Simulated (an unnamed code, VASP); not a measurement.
One calculation of Be2ZnTe3, two programs

Contents of INCAR:

```
SYSTEM = Be2ZnTe3
PREC     = Accurate       ! precision mode
ENCUT    = 600            ! plane-wave cutoff, eV
EDIFF    = 1E-6           ! SCF threshold, eV
ISMEAR   = 0              ! smearing method
SIGMA    = 0.02           ! smearing width, eV
LREAL    = .False.        ! projectors in reciprocal space
LASPH    = .True.         ! aspherical terms in the spheres
NELM     = 80             ! most SCF steps
ALGO     = Normal         ! electronic algorithm
ISIF     = 3              ! what is computed and relaxed
LWAVE    = .False.        ! write WAVECAR
LCHARG   = .False.        ! write CHGCAR
GGA      = PE             ! functional
IBRION   = 2              ! ionic algorithm
NSW      = 100            ! ionic steps
EDIFFG   = -0.01          ! ionic threshold
```

KPOINTS

```
regular mesh
0
Gamma
  10 10 10
  0 0 0
```

The input POSCAR:

```
Be2ZnTe3
1.0
   -2.0560108668      2.0560108668      8.8163982382
    2.0560108668     -2.0560108668      8.8163982382
    2.0560108668      2.0560108668     -8.8163982382
Be Zn Te
2 1 3
Direct
    0.6712000564      0.6712000564      0.0000000000
    0.3287999436      0.3287999436      0.0000000000
    0.0000000000      0.0000000000      0.0000000000
    0.5935637981      0.0935637981      0.5000000000
    0.2500000000      0.7500000000      0.5000000000
    0.9064362019      0.4064362019      0.5000000000
```

Input for the unnamed code:

```yaml
crystal:
  lattice:
    - [-2.0560108668, 2.0560108668, 8.8163982382]
    - [2.0560108668, -2.0560108668, 8.8163982382]
    - [2.0560108668, 2.0560108668, -8.8163982382]
  atoms:
    - { symbol: Be, position: [0.6712000564, 0.6712000564, 0.0] }
    - { symbol: Be, position: [0.3287999436, 0.3287999436, 0.0] }
    - { symbol: Zn, position: [0.0, 0.0, 0.0] }
    - { symbol: Te, position: [0.5935637981, 0.0935637981, 0.5] }
    - { symbol: Te, position: [0.25, 0.75, 0.5] }
    - { symbol: Te, position: [0.9064362019, 0.4064362019, 0.5] }
basis:
  ecutwfc: 420
kpoints:
  mp_grid: { grid: [10, 10, 10] }
hamiltonian:
  xc: pbe
scf:
  occupations: { method: gaussian, width: 0.02 }
output:
  forces: true
  stress: true
  eigenvalues: true
relax:
  adjacent_minimum: "off"
  f_tol: 0.01
  max_steps: 80
  cell: { stress_tol: 0.05 }
```

Alike in both runs: task relaxation of cell and atoms; functional PBE; k mesh 10 × 10 × 10; occupations gaussian, width 0.02 eV; no spin polarisation.

|  | VASP | unnamed code |
| --- | --- | --- |
| version | VASP 6.6.1 | unnamed code |
| potentials or method | VASP PAW PBE potentials, release 64 (Be, Zn, Te) | scalar-relativistic, plane waves, PAW |
| plane-wave cutoff (eV) | 600 | 420 |
| valence electrons in the cell | 34 | 64 |

|  | VASP | unnamed code | unnamed code less VASP |
| --- | --- | --- | --- |
| gap on the k mesh at the Fermi level, each at its own relaxed structure (eV) | 1.99 | 1.99 | +0.005 |
| relaxed volume (Å³/atom) | 24.92 | 24.85 | -0.078 |
| relaxed length of the cell vector where the two differ most in proportion (Å) | 9.293 | 9.283 | -0.0096 |

VASP's potentials hold 34 valence electrons a cell and the unnamed code's 64, so a difference there can come from the potentials and not from the codes.

Neither program's run includes spin-orbit coupling.

Cost of the runs:

|  | unnamed code | VASP |
| --- | --- | --- |
| wall time | 264 s | not given |
| run on | 1 thread | 1 core |
| processor | Intel Xeon at 2.5 GHz (Skylake/Cascade Lake) | virtual AMD Turin |
| launch command | `dft run input.yaml --threads 1 --pin off --max-ram 2560MiB --backend cpu --events-out ev --progress --plain --runs-dir out` | `mpirun -np 1 vasp_std > vasp.out` |

Each run was timed once on a host shared with other jobs, which can slow it. The unnamed code's time covers its whole relaxation, of 2 steps. The unnamed code was a development build.
